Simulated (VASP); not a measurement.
# Na4AlO (P4/mbm) in VASP: single point with PBE

Aim: the single point of Na4AlO with PBE.

Everything below comes from runs of VASP 6.6.1. Logs are shortened: lines on timing, memory, paths and dates and some standing lists are left out, and cuts for length are marked.

## 1. The cell of the first run

Symmetry: P4/mbm, No. 127, tetragonal system. The conventional cell has a = 6.143 Å, b = 6.143 Å, c = 7.708 Å, α = 90.00°, β = 90.00°, γ = 90.00°. Na (site symmetry 4) has 1 O at 2.30 Å and 5 Na at 3.11 to 3.20 Å within 3.3 Å. Na (site symmetry m2m) has 2 O at 2.23 Å within 2.9 Å. Within 4.5 Å of Al (site symmetry mmm) lie 12 Na at 3.44 to 4.20 Å and 4 Al at 4.34 Å. Within 2.9 Å of O (site symmetry 4/m) lie 6 Na at 2.23 to 2.30 Å.

## 2. Single point, PBE

Contents of INCAR:

```
ALGO = Normal
EDIFF = 1E-6
ENCUT = 520
GGA = PE
ISIF = 2
ISMEAR = 0
LASPH = T
LCHARG = F
LREAL = F
LWAVE = F
NBANDS = 49
NELM = 60
PREC = Accurate
SIGMA = 0.1
```

Contents of KPOINTS:

```
k-points
0
Gamma
  6 6 4
```

Contents of POSCAR:

```
Na4AlO
1.0
    6.1425049604      0.0000000000      0.0000000000
    0.0000000000      6.1425049604      0.0000000000
    0.0000000000      0.0000000000      7.7084320629
Na Al O
8 2 2
Direct
    0.5000000000      0.5000000000      0.2983049735
    0.5000000000      0.5000000000      0.7016950265
    0.0000000000      0.0000000000      0.7016950265
    0.0000000000      0.0000000000      0.2983049735
    0.8080910961      0.3080910961      0.0000000000
    0.1919089039      0.6919089039      0.0000000000
    0.3080910961      0.1919089039      0.0000000000
    0.6919089039      0.8080910961      0.0000000000
    0.0000000000      0.5000000000      0.5000000000
    0.5000000000      0.0000000000      0.5000000000
    0.5000000000      0.5000000000      0.0000000000
    0.0000000000      0.0000000000      0.0000000000
```

Potentials or basis: VASP PAW PBE potentials, release 64 (Na_pv, Al, O).

The run is started by

```sh
cat potpaw_PBE.64/Na_pv/POTCAR potpaw_PBE.64/Al/POTCAR potpaw_PBE.64/O/POTCAR > POTCAR
mpirun -np 1 vasp_std > vasp.out
```

OUTCAR:

```text
EDIFF = 1E-6
   ENCUT = 520
   GGA = PE
   ISIF = 2
   ISMEAR = 0
   LASPH = T
   LREAL = F
   NELM = 60
   PREC = Accurate

 ion  position               nearest neighbor table
   1  0.500  0.500  0.298-  11 2.30
   2  0.500  0.500  0.702-  11 2.30
   3  0.000  0.000  0.702-  12 2.30
   4  0.000  0.000  0.298-  12 2.30
   5  0.808  0.308  0.000-  11 2.23  12 2.23
   6  0.192  0.692  0.000-  11 2.23  12 2.23
   7  0.308  0.192  0.000-  11 2.23  12 2.23
   8  0.692  0.808  0.000-  11 2.23  12 2.23
   9  0.000  0.500  0.500-
  10  0.500  0.000  0.500-
  11  0.500  0.500  0.000-   5 2.23   6 2.23   7 2.23   8 2.23   1 2.30   2 2.30
  12  0.000  0.000  0.000-   5 2.23   6 2.23   7 2.23   8 2.23   3 2.30   4 2.30

  LATTYP: Found a simple tetragonal cell.
 ALAT       =     6.1425049604
 C/A-ratio  =     1.2549329813

  Lattice vectors:

 A1 = (   6.1425049604,   0.0000000000,   0.0000000000)
 A2 = (   0.0000000000,   6.1425049604,   0.0000000000)
 A3 = (   0.0000000000,   0.0000000000,   7.7084320629)

Analysis of symmetry for initial positions (statically):
=====================================================================
 Subroutine PRICEL returns:
 Original cell was already a primitive cell.

 Routine SETGRP: Setting up the symmetry group for a
 simple tetragonal supercell.

 Subroutine GETGRP returns: Found 16 space group operations
 (whereof  8 operations were pure point group operations)
 out of a pool of 16 trial point group operations.

The static configuration has the point symmetry C_4h.
 The point group associated with its full space group is D_4h.

Analysis of symmetry for dynamics (positions and initial velocities):
=====================================================================
 Subroutine PRICEL returns:
 Original cell was already a primitive cell.

 Routine SETGRP: Setting up the symmetry group for a
 simple tetragonal supercell.

 Subroutine GETGRP returns: Found 16 space group operations
 (whereof  8 operations were pure point group operations)
 out of a pool of 16 trial point group operations.

The dynamic configuration has the point symmetry C_4h.
 The point group associated with its full space group is D_4h.

 Subroutine INISYM returns: Found 16 space group operations
 (whereof  8 operations are pure point group operations),
 and found     1 'primitive' translations

----------------------------------------------------------------------------------------

                                     Primitive cell

  volume of cell :     290.8420

  direct lattice vectors                    reciprocal lattice vectors
     6.142504960  0.000000000  0.000000000     0.162800031  0.000000000  0.000000000
     0.000000000  6.142504960  0.000000000     0.000000000  0.162800031  0.000000000
     0.000000000  0.000000000  7.708432063     0.000000000  0.000000000  0.129728068

  length of vectors
     6.142504960  6.142504960  7.708432063     0.162800031  0.162800031  0.129728068

  position of ions in fractional coordinates (direct lattice)
     0.500000000  0.500000000  0.298304974
     0.500000000  0.500000000  0.701695026
     0.000000000  0.000000000  0.701695026
     0.000000000  0.000000000  0.298304974
     0.808091096  0.308091096  0.000000000
     0.191908904  0.691908904  0.000000000
     0.308091096  0.191908904  0.000000000
     0.691908904  0.808091096  0.000000000
     0.000000000  0.500000000  0.500000000
     0.500000000  0.000000000  0.500000000
     0.500000000  0.500000000  0.000000000
     0.000000000  0.000000000  0.000000000

  ion indices of the primitive-cell ions
   primitive index   ion index
                 1           1
                 2           2
                 3           3
                 4           4
                 5           5
                 6           6
                 7           7
                 8           8
                 9           9
                10          10
                11          11
                12          12

----------------------------------------------------------------------------------------

 KPOINTS: k-points

Automatic generation of k-mesh.
 Grid dimensions read from file:
 generate k-points for:    6    6    4

 Generating k-lattice:

  Cartesian coordinates                     Fractional coordinates (reciprocal lattice)
     0.027133339  0.000000000  0.000000000     0.166666667  0.000000000  0.000000000
     0.000000000  0.027133339  0.000000000     0.000000000  0.166666667  0.000000000
     0.000000000  0.000000000  0.032432017     0.000000000  0.000000000  0.250000000

  Length of vectors
     0.027133339  0.027133339  0.032432017

  Shift w.r.t. Gamma in fractional coordinates (k-lattice)
     0.000000000  0.000000000  0.000000000

 Subroutine IBZKPT returns following result:
 ===========================================

 Found     30 irreducible k-points:

 Following reciprocal coordinates:
            Coordinates               Weight
  0.000000  0.000000  0.000000      1.000000
  0.166667  0.000000  0.000000      4.000000
  0.333333  0.000000  0.000000      4.000000
  0.500000  0.000000  0.000000      2.000000
  0.166667  0.166667  0.000000      4.000000
  0.333333  0.166667  0.000000      8.000000
[... 16 lines left out ...]
  0.333333  0.000000  0.500000      4.000000
  0.500000  0.000000  0.500000      2.000000
 [... further k-points ...]
   k-points           NKPTS =     30   k-points in BZ     NKDIM =     30   number of bands    NBANDS=     49
   number of dos      NEDOS =    301   number of ions     NIONS =     12
   total plane-waves  NPLWV = 138240
   dimension x,y,z NGX =    48 NGY =   48 NGZ =   60
   dimension x,y,z NGXF=    96 NGYF=   96 NGZF=  120
   ions per type =               8   2   2
   NGX,Y,Z   is equivalent  to a cutoff of  12.99, 12.99, 12.94 a.u.
   NGXF,Y,Z  is equivalent  to a cutoff of  25.98, 25.98, 25.88 a.u.
 SYSTEM =  unknown system
   PREC   = accura    normal or accurate (medium, high low for compatibility)
   ISTART =      0    job   : 0-new  1-cont  2-samecut
   ICHARG =      2    charge: 1-file 2-atom 10-const
   ISPIN  =      1    spin polarized calculation?
   LNONCOLLINEAR =      F non collinear calculations
   LSORBIT =      F    spin-orbit coupling
   LASPH  =      T    aspherical Exc in radial PAW
   ENCUT  =  520.0 eV  38.22 Ry    6.18 a.u.  11.42 11.42 14.33*2*pi/ulx,y,z
   NELM   =     60;   NELMIN=  2; NELMDL= -5     # of ELM steps
   EDIFF  = 0.1E-05   stopping-criterion for ELM
   LREAL  =      F    real-space projection
   EDIFFG = 0.1E-04   stopping-criterion for IOM
   NSW    =      0    number of steps for IOM
   IBRION =     -1    ionic relax: 0-MD 1-quasi-New 2-CG
   NFREE  =      0    steps in history (QN), initial steepest desc. (CG)
   ISIF   =      2    stress and relaxation
   ISYM   =      2    0-nonsym 1-usesym 2-fastsym
   POTIM  = 0.5000    time-step for ionic-motion
   TEBEG  =    0.0;   TEEND  =   0.0 temperature during run
   PSTRESS=    0.0 pullay stress
   NELECT =      74.0000    total number of electrons
   NUPDOWN=      -1.0000    fix difference up-down
   EMIN   =  10.00;   EMAX   =-10.00  energy-range for DOS
   EFERMI =   0.00;   METHOD = LEGACY
   ISMEAR =     0;   SIGMA  =   0.10  broadening in eV -4-tet -1-fermi 0-gaus
   EFERMI_NEDOS =   21; number of points for ismear=-14 and -15
   IALGO  =     38    algorithm
   IMIX   =      4    mixing-type and parameters
     AMIX     =   0.40;   BMIX     =  1.00
     AMIX_MAG =   1.60;   BMIX_MAG =  1.00
  volume/ion in A,a.u.               =      24.24       163.56
  Fermi-wavevector in a.u.,A,eV,Ry     =   1.037368  1.960342 14.641683  1.076133
  Thomas-Fermi vector in A             =   2.171803
   LORBIT       =      0    0 simple, 1 ext, 2 COOP (PROOUT), +10 PAW based schemes
   GGA     = PE    functional components
   LHFCALC =     F    Hartree Fock is set to
   AEXX    =    0.0000 exact exchange contribution
   IVDW    =     0    specifies the selected vdW correction
   LEPSILON=     F    determine dielectric tensor
   LRPA    =     F    only Hartree local field effects (RPA)
 non-spin polarized calculation
 Gauss-broadening in eV      SIGMA  =   0.10
  energy-cutoff  :      520.00
  volume of cell :      290.84
 maximum number of plane-waves:      7865
 NGX is ok and might be reduce to    48

 number of electron      74.0000030 magnetization

 Free energy of the ion-electron system (eV)
  ---------------------------------------------------
  ext. energy  EPLUGINS =         0.00000000
  ---------------------------------------------------
  free energy    TOTEN  =       -32.76316786 eV

  energy without entropy =      -32.73085206  energy(sigma->0) =      -32.74700996

 E-fermi :   1.2730     XC(G=0):  -7.5607

 val. band max:        1.2695965676   @ k =   0.5000   0.5000   0.5000
 cond. band min:       1.2883054974   @ k =   0.3333   0.1667   0.5000
 fundamental gap:      0.0187089298
 Fermi energy:         1.2729837092

 k-point     1 :       0.0000    0.0000    0.0000
  band No.  band energies     occupation
      1     -22.7966      2.00000
      2     -22.7352      2.00000
      3     -22.7345      2.00000
      4     -22.7345      2.00000
      5     -22.7303      2.00000
      6     -22.7303      2.00000
[... 41 lines left out ...]
     48       6.0244      0.00000
     49       6.0244      0.00000

 k-point     2 :       0.1667    0.0000    0.0000
  band No.  band energies     occupation
      1     -22.7929      2.00000
      2     -22.7411      2.00000
      3     -22.7383      2.00000
      4     -22.7300      2.00000
      5     -22.7289      2.00000
      6     -22.7249      2.00000
[... 41 lines left out ...]
     48       5.9822      0.00000
     49       6.0669      0.00000

 k-point     3 :       0.3333    0.0000    0.0000
  band No.  band energies     occupation
      1     -22.7834      2.00000
      2     -22.7552      2.00000
      3     -22.7318      2.00000
      4     -22.7290      2.00000
      5     -22.7258      2.00000
      6     -22.7244      2.00000
[... 41 lines left out ...]
     48       6.1475      0.00000
     49       6.2840      0.00000

 k-point     4 :       0.5000    0.0000    0.0000
  band No.  band energies     occupation
      1     -22.7704      2.00000
      2     -22.7704      2.00000
      3     -22.7275      2.00000
      4     -22.7275      2.00000
      5     -22.7198      2.00000
      6     -22.7198      2.00000
[... 977 lines left out ...]
     48       5.9774      0.00000
     49       6.0636      0.00000

 k-point    23 :       0.3333    0.0000    0.5000
  band No.  band energies     occupation
      1     -22.7831      2.00000
      2     -22.7537      2.00000
      3     -22.7340      2.00000
      4     -22.7330      2.00000
      5     -22.7292      2.00000
      6     -22.7242      2.00000
[... 41 lines left out ...]
     48       5.6023      0.00000
     49       5.6196      0.00000

 k-point    24 :       0.5000    0.0000    0.5000
  band No.  band energies     occupation
      1     -22.7694      2.00000
      2     -22.7694      2.00000
      3     -22.7334      2.00000
      4     -22.7334      2.00000
      5     -22.7232      2.00000
      6     -22.7232      2.00000
[... 41 lines left out ...]
     48       5.0557      0.00000
     49       6.0629      0.00000

 [... further k-points ...]
[... 5 lines left out ...]
  --------------------------------------------------------------------------------------
  -------------------------------------------------------------------------------------
  Total        0.1014300      0.1014300      0.1236464      0.0000000     -0.0000000      0.0000000
  in kB        0.5587532      0.5587532      0.6811378      0.0000000     -0.0000000      0.0000000
  external PRESSURE =       0.5995481 kB  Pullay stress =       0.0000000 kB

 VOLUME and BASIS-vectors are now :
 -----------------------------------------------------------------------------
  energy-cutoff  :      520.00
  volume of cell :      290.84
      direct lattice vectors                 reciprocal lattice vectors
     6.142504960  0.000000000  0.000000000     0.162800031  0.000000000  0.000000000
     0.000000000  6.142504960  0.000000000     0.000000000  0.162800031  0.000000000
     0.000000000  0.000000000  7.708432063     0.000000000  0.000000000  0.129728068

 POSITION                                       TOTAL-FORCE (eV/Angst)
 -----------------------------------------------------------------------------------
      3.07125      3.07125      2.29946        -0.000000     -0.000000      0.014957
      3.07125      3.07125      5.40897        -0.000000     -0.000000     -0.014957
      0.00000      0.00000      5.40897        -0.000000     -0.000000     -0.014957
      0.00000      0.00000      2.29946        -0.000000     -0.000000      0.014957
      4.96370      1.89245      0.00000         0.007029      0.007029     -0.000000
      1.17880      4.25005      0.00000        -0.007029     -0.007029     -0.000000
      1.89245      1.17880      0.00000         0.007029     -0.007029     -0.000000
      4.25005      4.96370      0.00000        -0.007029      0.007029     -0.000000
      0.00000      3.07125      3.85422        -0.000000     -0.000000     -0.000000
      3.07125      0.00000      3.85422        -0.000000     -0.000000     -0.000000
      3.07125      3.07125      0.00000        -0.000000     -0.000000     -0.000000
      0.00000      0.00000      0.00000        -0.000000     -0.000000     -0.000000
 -----------------------------------------------------------------------------------
    total drift:                                0.000000      0.000000      0.000000

  FREE ENERGIE OF THE ION-ELECTRON SYSTEM (eV)
  ---------------------------------------------------
  free  energy   TOTEN  =       -32.7631678592 eV

  energy  without entropy=      -32.7308520563  energy(sigma->0) =      -32.74700996
```

It took 4.6 min on 1 thread of Intel Xeon 6975P-C (Granite Rapids), shared host; peak memory 0.55 GiB.

What came out:

```
Free energy            : -32.7632 eV
Pressure               : 0.1 GPa
Largest force          : 0.015 eV/Å
Band gap on the k mesh : zero (bands 37 and 38 overlap by 0.72 eV)
```

Forces in eV/Å, atoms in the order of the input:
```
Na   0.000  0.000  0.015
Na   0.000  0.000 -0.015
Na   0.000  0.000 -0.015
Na   0.000  0.000  0.015
Na   0.007  0.007  0.000
Na  -0.007 -0.007  0.000
Na   0.007 -0.007  0.000
Na  -0.007  0.007  0.000
Al   0.000  0.000  0.000
Al   0.000  0.000  0.000
O    0.000  0.000  0.000
O    0.000  0.000  0.000
```
